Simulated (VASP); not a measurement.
# Ca (Cmcm) in VASP: a series of runs, part 2 of 3

VASP 6.6.1. The steps go on from the part before.

## Step 3: Electric field gradients, PBEsol

This run uses another cell than the first one, of 43.57 Å³/atom.

INCAR

```
SYSTEM = Ca
  PREC = Accurate
  ENCUT = 520
  EDIFF = 1E-8
  ISMEAR = -1
  SIGMA = 0.05
  LREAL = .FALSE.
  LASPH = .TRUE.
  NELM = 80
  ALGO = Normal
  ISIF = 2
  LWAVE = .FALSE.
  LCHARG = .FALSE.
  GGA = PS
  LEFG = .TRUE.
  NBANDS = 17
```

KPOINTS

```
regular mesh
0
G
  3 3 2
  0 0 0
```

POSCAR

```
Ca
1.0
    1.9712759950     -3.3954901800      0.0000000000
    1.9712759950      3.3954901800      0.0000000000
    0.0000000000      0.0000000000      6.5091117400
Ca
2
Direct
    0.8355866000      0.1644134000      0.2500000000
    0.1644134000      0.8355866000      0.7500000000
```

Potentials or basis: VASP PAW PBE potentials, release 64 (Ca_sv).

Launch:

```sh
$ cat potpaw_PBE.64/Ca_sv/POTCAR > POTCAR
$ mpirun -np 1 vasp_std > vasp.out
```

OUTCAR:

```text
SYSTEM = Ca
   PREC = Accurate
   ENCUT = 520
   EDIFF = 1E-8
   ISMEAR = -1
   LREAL = .FALSE.
   LASPH = .TRUE.
   NELM = 80
   ISIF = 2
   GGA = PS

 ion  position               nearest neighbor table
   1  0.836  0.164  0.250-
   2  0.164  0.836  0.750-

  LATTYP: Found a base centered orthorhombic cell.
 ALAT       =     3.9425519900
 B/A-ratio  =     1.7224834009
 C/A-ratio  =     1.6509894496

  Lattice vectors:

 A1 = (   1.9712759950,  -3.3954901800,   0.0000000000)
 A2 = (   1.9712759950,   3.3954901800,   0.0000000000)
 A3 = (   0.0000000000,   0.0000000000,   6.5091117400)

Analysis of symmetry for initial positions (statically):
=====================================================================
 Subroutine PRICEL returns:
 Original cell was already a primitive cell.

 Routine SETGRP: Setting up the symmetry group for a
 base centered orthorhombic supercell.

 Subroutine GETGRP returns: Found  8 space group operations
 (whereof  4 operations were pure point group operations)
 out of a pool of  8 trial point group operations.

The static configuration has the point symmetry C_2h.
 The point group associated with its full space group is D_2h.

Analysis of symmetry for dynamics (positions and initial velocities):
=====================================================================
 Subroutine PRICEL returns:
 Original cell was already a primitive cell.

 Routine SETGRP: Setting up the symmetry group for a
 base centered orthorhombic supercell.

 Subroutine GETGRP returns: Found  8 space group operations
 (whereof  4 operations were pure point group operations)
 out of a pool of  8 trial point group operations.

The dynamic configuration has the point symmetry C_2h.
 The point group associated with its full space group is D_2h.

 Subroutine INISYM returns: Found  8 space group operations
 (whereof  4 operations are pure point group operations),
 and found     1 'primitive' translations

----------------------------------------------------------------------------------------

                                     Primitive cell

  volume of cell :      87.1368

  direct lattice vectors                    reciprocal lattice vectors
     1.971275995 -3.395490180  0.000000000     0.253642819 -0.147254144  0.000000000
     1.971275995  3.395490180  0.000000000     0.253642819  0.147254144  0.000000000
     0.000000000  0.000000000  6.509111740     0.000000000  0.000000000  0.153630793

  length of vectors
     3.926230076  3.926230076  6.509111740     0.293289043  0.293289043  0.153630793

  position of ions in fractional coordinates (direct lattice)
     0.835586600  0.164413400  0.250000000
     0.164413400  0.835586600  0.750000000

  ion indices of the primitive-cell ions
   primitive index   ion index
                 1           1
                 2           2

----------------------------------------------------------------------------------------

 KPOINTS: regular mesh

[... 56 lines left out ...]
   ISIF   =      2    stress and relaxation
   ISYM   =      2    0-nonsym 1-usesym 2-fastsym
   POTIM  = 0.5000    time-step for ionic-motion
   TEBEG  =    0.0;   TEEND  =   0.0 temperature during run
   PSTRESS=    0.0 pullay stress
   NELECT =      20.0000    total number of electrons
   NUPDOWN=      -1.0000    fix difference up-down
   EMIN   =  10.00;   EMAX   =-10.00  energy-range for DOS
   EFERMI =   0.00;   METHOD = LEGACY
   ISMEAR =    -1;   SIGMA  =   0.05  broadening in eV -4-tet -1-fermi 0-gaus
   EFERMI_NEDOS =   21; number of points for ismear=-14 and -15
   IALGO  =     38    algorithm
   IMIX   =      4    mixing-type and parameters
     AMIX     =   0.40;   BMIX     =  1.00
     AMIX_MAG =   1.60;   BMIX_MAG =  1.00
  volume/ion in A,a.u.               =      43.57       294.01
  Fermi-wavevector in a.u.,A,eV,Ry     =   1.002346  1.894159 13.669737  1.004697
  Thomas-Fermi vector in A             =   2.134827
   LORBIT       =      0    0 simple, 1 ext, 2 COOP (PROOUT), +10 PAW based schemes
   GGA     = PS    functional components
   LHFCALC =     F    Hartree Fock is set to
   AEXX    =    0.0000 exact exchange contribution
   IVDW    =     0    specifies the selected vdW correction
   LEPSILON=     F    determine dielectric tensor
   LRPA    =     F    only Hartree local field effects (RPA)
 non-spin polarized calculation
  energy-cutoff  :      520.00
  volume of cell :       87.14
 maximum number of plane-waves:      2364
 NGX is ok and might be reduce to    30
   NGX = 15   NGY = 15   NGZ = 25

 number of electron      20.0000001 magnetization

 Free energy of the ion-electron system (eV)
  ---------------------------------------------------
  ext. energy  EPLUGINS =         0.00000000
  ---------------------------------------------------
  free energy    TOTEN  =        -4.05803733 eV

  energy without entropy =       -4.01062422  energy(sigma->0) =       -4.03433078

 E-fermi :   1.8986     XC(G=0):  -7.7031

 val. band max:        1.8370443180   @ k =  -0.3333   0.3333   0.0000
 cond. band min:       1.9570192518   @ k =   0.3333   0.0000   0.0000
 fundamental gap:      0.1199749337
 Fermi energy:         1.8986017001

 k-point     1 :       0.0000    0.0000    0.0000
  band No.  band energies     occupation
      1     -40.0915      2.00000
      2     -40.0803      2.00000
      3     -21.1889      2.00000
      4     -21.1195      2.00000
      5     -21.1190      2.00000
      6     -21.1038      2.00000
[... 137 lines left out ...]
      4     -21.1975      2.00000
      5     -21.1301      2.00000
      6     -21.1301      2.00000
[... 9 lines left out ...]
     16       4.6128      0.00000
     17       5.5047      0.00000

------------------------ aborting loop because EDIFF is reached ----------------------------------------

  FORCE on cell =-STRESS in cart. coord.  units (eV):
  Direction    XX          YY          ZZ          XY          YZ          ZX
  --------------------------------------------------------------------------------------
  -------------------------------------------------------------------------------------
  Total       -0.8948083     -0.7859630     -0.2205786      0.0000000      0.0000000      0.0000000
  in kB      -16.4527672    -14.4514371     -4.0557600      0.0000000      0.0000000      0.0000000
  external PRESSURE =     -11.6533214 kB  Pullay stress =       0.0000000 kB

 VOLUME and BASIS-vectors are now :
 -----------------------------------------------------------------------------
  energy-cutoff  :      520.00
  volume of cell :       87.14
      direct lattice vectors                 reciprocal lattice vectors
     1.971275995 -3.395490180  0.000000000     0.253642819 -0.147254144  0.000000000
     1.971275995  3.395490180  0.000000000     0.253642819  0.147254144  0.000000000
     0.000000000  0.000000000  6.509111740     0.000000000  0.000000000  0.153630793

 POSITION                                       TOTAL-FORCE (eV/Angst)
 -----------------------------------------------------------------------------------
      1.97128     -2.27896      1.62728         0.000000      0.014858      0.000000
      1.97128      2.27896      4.88183         0.000000     -0.014858     -0.000000
 -----------------------------------------------------------------------------------
    total drift:                                0.000000     -0.000000      0.000000

  FREE ENERGIE OF THE ION-ELECTRON SYSTEM (eV)
  ---------------------------------------------------
  free  energy   TOTEN  =        -4.0580373319 eV

  energy  without entropy=       -4.0106242197  energy(sigma->0) =       -4.03433078

 Electric field gradients (V/A^2)
---------------------------------------------------------------------
 ion       V_xx      V_yy      V_zz      V_xy      V_xz      V_yz
---------------------------------------------------------------------
   1       8.275     8.894   -17.168    -0.000     0.000     0.000
   2       8.275     8.894   -17.168    -0.000    -0.000     0.000
---------------------------------------------------------------------

 Electric field gradients after diagonalization (V/A^2)
 (convention: |V_zz| > |V_xx| > |V_yy|)
----------------------------------------------------------------------
 ion       V_xx      V_yy      V_zz     asymmetry (V_yy - V_xx)/ V_zz
----------------------------------------------------------------------
   1       8.894     8.275   -17.168       0.036
   2       8.894     8.275   -17.168       0.036
----------------------------------------------------------------------

           NMR quadrupolar parameters

 Cq : quadrupolar parameter    Cq=e*Q*V_zz/h
 eta: asymmetry parameters     (V_yy - V_xx)/ V_zz
 Q  : nuclear electric quadrupole moment in mb (millibarn)
----------------------------------------------------------------------
 ion       Cq(MHz)       eta       Q (mb)
----------------------------------------------------------------------
   1      -0.042       0.036       1.000
   2      -0.042       0.036       1.000
----------------------------------------------------------------------
```

OSZICAR:

```text
N       E                     dE             d eps       ncg     rms          rms(c)
DAV:   1     0.164068544603E+03    0.16407E+03   -0.10010E+04   272   0.105E+03
DAV:   2     0.510185912142E+01   -0.15897E+03   -0.15689E+03   292   0.312E+02
DAV:   3    -0.378384992380E+01   -0.88857E+01   -0.87911E+01   541   0.512E+01
DAV:   4    -0.405537226568E+01   -0.27152E+00   -0.27098E+00   310   0.102E+01
DAV:   5    -0.407294566283E+01   -0.17573E-01   -0.17494E-01   471   0.151E+00    0.357E+00
DAV:   6    -0.406217593569E+01    0.10770E-01   -0.23421E-02   325   0.152E+00    0.216E+00
DAV:   7    -0.405844642763E+01    0.37295E-02   -0.37173E-02   299   0.212E+00    0.127E-01
DAV:   8    -0.405798992627E+01    0.45650E-03   -0.33312E-03   389   0.422E-01    0.359E-02
DAV:   9    -0.405803627907E+01   -0.46353E-04   -0.23125E-04   464   0.918E-02    0.124E-02
DAV:  10    -0.405803869302E+01   -0.24139E-05   -0.16342E-05   344   0.409E-02    0.788E-03
DAV:  11    -0.405803739945E+01    0.12936E-05   -0.10898E-06   384   0.107E-02    0.964E-04
DAV:  12    -0.405803728598E+01    0.11347E-06   -0.94305E-08   391   0.187E-03    0.265E-04
DAV:  13    -0.405803729960E+01   -0.13625E-07   -0.25992E-09   272   0.326E-04    0.158E-04
DAV:  14    -0.405803732563E+01   -0.26034E-07   -0.69325E-10   256   0.207E-04    0.169E-05
DAV:  15    -0.405803733194E+01   -0.63085E-08   -0.30053E-10   216   0.123E-04
   1 F= -.40580373E+01 E0= -.40343308E+01  d E =-.474131E-01
```

Wall time 14 s (1 thread of Intel Xeon Platinum 8488C (Sapphire Rapids), shared host); peak memory 0.19 GiB.

What came out:

* Free energy: -4.0580 eV
* Pressure: -1.2 GPa
* Largest force: 0.015 eV/Å
* Band gap on the k mesh: zero (bands 10 and 11 overlap by 0.41 eV)
* Largest electric field gradient by atom: Ca -17.2 V/Å²

Forces on the atoms (eV/Å):
```
Ca   0.000  0.015  0.000
Ca   0.000 -0.015  0.000
```

Electric field gradients, principal values (V/Å²):
```tsv
atom	least	middle	greatest (by size)
1 Ca	8.275	8.894	-17.168
2 Ca	8.275	8.894	-17.168
```

Caveat: the k points lie up to 0.61 Å⁻¹ apart; without QUAD_EFG the Cq values of the log hold for a quadrupole moment of 1 mb, not for the nuclei; the PAW data sets were made with another functional, which shifts forces and pressure a little.

## Step 4: Electric field gradients, PBEsol

This run uses another cell than the first one, of 43.57 Å³/atom.

INCAR

```
PREC     = Accurate       # precision mode
ENCUT    = 520            # plane-wave cutoff, eV
EDIFF    = 1E-8           # SCF threshold, eV
ISMEAR   = -1             # smearing method
SIGMA    = 0.05           # smearing width, eV
LREAL    = False          # projectors in reciprocal space
LASPH    = True           # aspherical terms in the spheres
NELM     = 100            # most SCF steps
ALGO     = Normal         # electronic algorithm
ISIF     = 2              # what is computed and relaxed
LWAVE    = False          # write WAVECAR
LCHARG   = False          # write CHGCAR
GGA      = PS             # functional
LEFG     = True         
NBANDS   = 17             # bands
```

KPOINTS

```
Automatic mesh
0
Gamma
  6 6 3
```

POSCAR is that of step 3.

Potentials or basis: VASP PAW PBE potentials, release 64 (Ca_sv).

Launch:

```sh
$ cat potpaw_PBE.64/Ca_sv/POTCAR > POTCAR
$ mpirun -np 1 vasp_std > vasp.out
```

OUTCAR:

```text
PREC = Accurate
   ENCUT = 520
   EDIFF = 1E-8
   ISMEAR = -1
   LREAL = False
   LASPH = True
   NELM = 100
   ISIF = 2
   GGA = PS

 ion  position               nearest neighbor table
   1  0.836  0.164  0.250-
   2  0.164  0.836  0.750-

  LATTYP: Found a base centered orthorhombic cell.
 ALAT       =     3.9425519900
 B/A-ratio  =     1.7224834009
 C/A-ratio  =     1.6509894496

  Lattice vectors:

 A1 = (   1.9712759950,  -3.3954901800,   0.0000000000)
 A2 = (   1.9712759950,   3.3954901800,   0.0000000000)
 A3 = (   0.0000000000,   0.0000000000,   6.5091117400)

Analysis of symmetry for initial positions (statically):
=====================================================================
 Subroutine PRICEL returns:
 Original cell was already a primitive cell.

 Routine SETGRP: Setting up the symmetry group for a
 base centered orthorhombic supercell.

 Subroutine GETGRP returns: Found  8 space group operations
 (whereof  4 operations were pure point group operations)
 out of a pool of  8 trial point group operations.

The static configuration has the point symmetry C_2h.
 The point group associated with its full space group is D_2h.

Analysis of symmetry for dynamics (positions and initial velocities):
=====================================================================
 Subroutine PRICEL returns:
 Original cell was already a primitive cell.

 Routine SETGRP: Setting up the symmetry group for a
 base centered orthorhombic supercell.

 Subroutine GETGRP returns: Found  8 space group operations
 (whereof  4 operations were pure point group operations)
 out of a pool of  8 trial point group operations.

[... 160 lines left out ...]
      3     -21.2450      2.00000
      4     -21.1563      2.00000
      5     -21.1537      2.00000
      6     -21.1393      2.00000
[... 457 lines left out ...]
      4     -21.2415      2.00000
      5     -21.1930      2.00000
      6     -21.1811      2.00000
[... 9 lines left out ...]
     16       4.8759      0.00000
     17       5.3638      0.00000

 [... further k-points ...]

------------------------ aborting loop because EDIFF is reached ----------------------------------------

  FORCE on cell =-STRESS in cart. coord.  units (eV):
  Direction    XX          YY          ZZ          XY          YZ          ZX
  --------------------------------------------------------------------------------------
  -------------------------------------------------------------------------------------
  Total       -0.6976439     -0.6198351     -0.3902090      0.0000000      0.0000000      0.0000000
  in kB      -12.8275206    -11.3968565     -7.1747409      0.0000000      0.0000000      0.0000000
  external PRESSURE =     -10.4663727 kB  Pullay stress =       0.0000000 kB

 VOLUME and BASIS-vectors are now :
 -----------------------------------------------------------------------------
  energy-cutoff  :      520.00
  volume of cell :       87.14
      direct lattice vectors                 reciprocal lattice vectors
     1.971275995 -3.395490180  0.000000000     0.253642819 -0.147254144  0.000000000
     1.971275995  3.395490180  0.000000000     0.253642819  0.147254144  0.000000000
     0.000000000  0.000000000  6.509111740     0.000000000  0.000000000  0.153630793

 POSITION                                       TOTAL-FORCE (eV/Angst)
 -----------------------------------------------------------------------------------
      1.97128     -2.27896      1.62728         0.000000      0.015597      0.000000
      1.97128      2.27896      4.88183         0.000000     -0.015597     -0.000000
 -----------------------------------------------------------------------------------
    total drift:                                0.000000     -0.000000      0.000000

  FREE ENERGIE OF THE ION-ELECTRON SYSTEM (eV)
  ---------------------------------------------------
  free  energy   TOTEN  =        -4.2245084876 eV

  energy  without entropy=       -4.1941621383  energy(sigma->0) =       -4.20933531

 Electric field gradients (V/A^2)
---------------------------------------------------------------------
 ion       V_xx      V_yy      V_zz      V_xy      V_xz      V_yz
---------------------------------------------------------------------
   1       3.503     5.032    -8.535    -0.000     0.000    -0.000
   2       3.503     5.032    -8.535     0.000    -0.000     0.000
---------------------------------------------------------------------

 Electric field gradients after diagonalization (V/A^2)
 (convention: |V_zz| > |V_xx| > |V_yy|)
----------------------------------------------------------------------
 ion       V_xx      V_yy      V_zz     asymmetry (V_yy - V_xx)/ V_zz
----------------------------------------------------------------------
   1       5.032     3.503    -8.535       0.179
   2       5.032     3.503    -8.535       0.179
----------------------------------------------------------------------

           NMR quadrupolar parameters

 Cq : quadrupolar parameter    Cq=e*Q*V_zz/h
 eta: asymmetry parameters     (V_yy - V_xx)/ V_zz
 Q  : nuclear electric quadrupole moment in mb (millibarn)
----------------------------------------------------------------------
 ion       Cq(MHz)       eta       Q (mb)
----------------------------------------------------------------------
   1      -0.021       0.179       1.000
   2      -0.021       0.179       1.000
----------------------------------------------------------------------
```

OSZICAR:

```text
N       E                     dE             d eps       ncg     rms          rms(c)
DAV:   1     0.169521771669E+03    0.16952E+03   -0.99289E+03   884   0.105E+03
DAV:   2     0.488820465551E+01   -0.16463E+03   -0.16265E+03  1011   0.314E+02
DAV:   3    -0.393553625115E+01   -0.88237E+01   -0.87680E+01  1724   0.528E+01
DAV:   4    -0.422537472675E+01   -0.28984E+00   -0.28889E+00  1167   0.101E+01
DAV:   5    -0.423790192856E+01   -0.12527E-01   -0.12524E-01  1517   0.137E+00    0.327E+00
DAV:   6    -0.422881633669E+01    0.90856E-02   -0.17900E-02  1192   0.135E+00    0.196E+00
DAV:   7    -0.422475070719E+01    0.40656E-02   -0.28957E-02  1100   0.189E+00    0.105E-01
DAV:   8    -0.422446892067E+01    0.28179E-03   -0.23320E-03  1448   0.336E-01    0.405E-02
DAV:   9    -0.422450860969E+01   -0.39689E-04   -0.20117E-04  1352   0.822E-02    0.132E-02
DAV:  10    -0.422451021905E+01   -0.16094E-05   -0.13535E-05  1176   0.344E-02    0.986E-03
DAV:  11    -0.422450841146E+01    0.18076E-05   -0.11556E-06  1440   0.115E-02    0.179E-03
DAV:  12    -0.422450839063E+01    0.20831E-07   -0.72188E-08  1240   0.180E-03    0.488E-04
DAV:  13    -0.422450849428E+01   -0.10366E-06   -0.45486E-09  1032   0.730E-04    0.721E-05
DAV:  14    -0.422450848373E+01    0.10551E-07   -0.11123E-09   864   0.298E-04    0.106E-05
DAV:  15    -0.422450848762E+01   -0.38849E-08   -0.53141E-10   808   0.179E-04
   1 F= -.42245085E+01 E0= -.42093353E+01  d E =-.303463E-01
```

stdout:

```text
POSCAR found type information on POSCAR Ca
 POSCAR found :  1 types and       2 ions
 scaLAPACK will be used
 -----------------------------------------------------------------------------
|                                                                             |
|                                                                             |
|     You enforced a specific xc type in the INCAR file but a different       |
|     I HOPE YOU KNOW WHAT YOU ARE DOING!                                     |
|                                                                             |
 -----------------------------------------------------------------------------

 LDA part: xc-table for (Slater+PW92), standard interpolation
 POSCAR, INCAR and KPOINTS ok, starting setup
 FFT: planning ... GRIDC
 FFT: planning ... GRID_SOFT
 FFT: planning ... GRID
 WAVECAR not read
 entering main loop
ion   1

ion   2
```

Wall time 46 s (1 thread of Intel Xeon Platinum 8488C (Sapphire Rapids), shared host); peak memory 0.2 GiB.

What came out:

```yaml
Free_energy: -4.2245 eV
Pressure: -1.0 GPa
Largest_force: 0.016 eV/Å
Band_gap_on_the_k_mesh: zero (bands 10 and 11 overlap by 0.33 eV)
Largest_electric_field_gradient_by_atom: Ca -8.5 V/Å²
```

Forces in eV/Å, atoms in the order of the input:
```
Ca   0.000  0.016  0.000
Ca   0.000 -0.016  0.000
```

Stress tensor (GPa, compression positive):
```
-1.28  0.00  0.00
 0.00 -1.14  0.00
 0.00  0.00 -0.72
```

Levels at points of the mesh, in eV from the Fermi level:
```
           k point  band 8  band 9  band 10  band 11  band 12  band 13
(0.00, 0.00, 0.00)  -22.93   -4.02    -1.08    -0.27     2.18     2.22
(0.50, 0.00, 0.00)  -22.96   -1.12    -0.69     0.21     0.37     1.33
(0.50, 0.50, 0.00)  -22.96   -1.09    -0.69     0.24     0.39     1.29
```

Electric field gradients, principal values (V/Å²):
```tsv
atom	least	middle	greatest (by size)
1 Ca	3.503	5.032	-8.535
2 Ca	3.503	5.032	-8.535
```

Caveat: without QUAD_EFG the Cq values of the log hold for a quadrupole moment of 1 mb, not for the nuclei; the PAW data sets were made with another functional, which shifts forces and pressure a little.

(Continued in part 3 of 3.)

The gap in the log of VASP goes by the Fermi energy; the results here count the filled bands.